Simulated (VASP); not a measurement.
SrO: single point with PBE

The system is SrO.

```
CELL_PARAMETERS angstrom
3.34981 0.00000 0.00000
-1.67491 2.90102 0.00000
0.00000 0.00000 4.04481
ATOMIC_POSITIONS crystal
Sr 0.00000 0.00000 0.69975
O 0.33333 0.66667 0.44402
```

The cell was generated, and may not be a known phase.

* Program: VASP 6.6.1
* Task: single point
* Functional: PBE
* Potentials or basis: VASP PAW PBE potentials, release 64 (Sr_sv, O_h)
* Cutoff: 1340 eV
* k mesh: 6 × 6 × 4
* Occupations: gaussian, width 0.1 eV
* Spin: no spin polarisation

```yaml
Pressure: 15.4 GPa
Largest_force: 1.559 eV/Å
Band_gap_on_the_k_mesh: 2.62 eV (least direct gap 3.42 eV)
```

Forces in eV/Å, atoms in the order of the input:
```
Sr   0.000  0.000  1.559
O    0.000  0.000 -1.559
```

Stress tensor (GPa, compression positive):
```
25.71  0.00  0.00
 0.00 25.71  0.00
 0.00  0.00 -5.31
```

Levels at points of the mesh, in eV from the valence-band top:
| k point | band 4 | band 5 | band 6 | band 7 | band 8 | band 9 | band 10 | band 11 | band 12 | band 13 |
| --- | --- | --- | --- | --- | --- | --- | --- | --- | --- | --- |
| (0.00, 0.00, 0.00) | -13.98 | -12.94 | -1.55 | -0.79 | -0.79 | 2.62 | 6.95 | 8.25 | 8.25 | 11.00 |
| (0.50, 0.00, 0.00) | -14.37 | -12.64 | -1.36 | -0.48 | -0.22 | 4.98 | 5.64 | 6.30 | 10.05 | 10.93 |
| (0.00, 0.00, 0.50) | -13.96 | -12.73 | -1.99 | -0.77 | -0.77 | 5.44 | 6.38 | 7.84 | 7.84 | 10.25 |
| (0.50, 0.00, 0.50) | -14.35 | -12.75 | -1.59 | -0.41 | -0.23 | 5.00 | 6.17 | 9.12 | 9.81 | 10.77 |

It took 36 s on 1 thread of AMD EPYC 9R45 96-Core Processor (Zen 5) (shared host), peak memory 0.27 GiB.

Caveat: the stress differs along the axes, from -5 to 26 GPa; forces of over 1 eV/Å act on the atoms, so gaps and moduli don't describe the material at rest. A k mesh can miss the band edges.
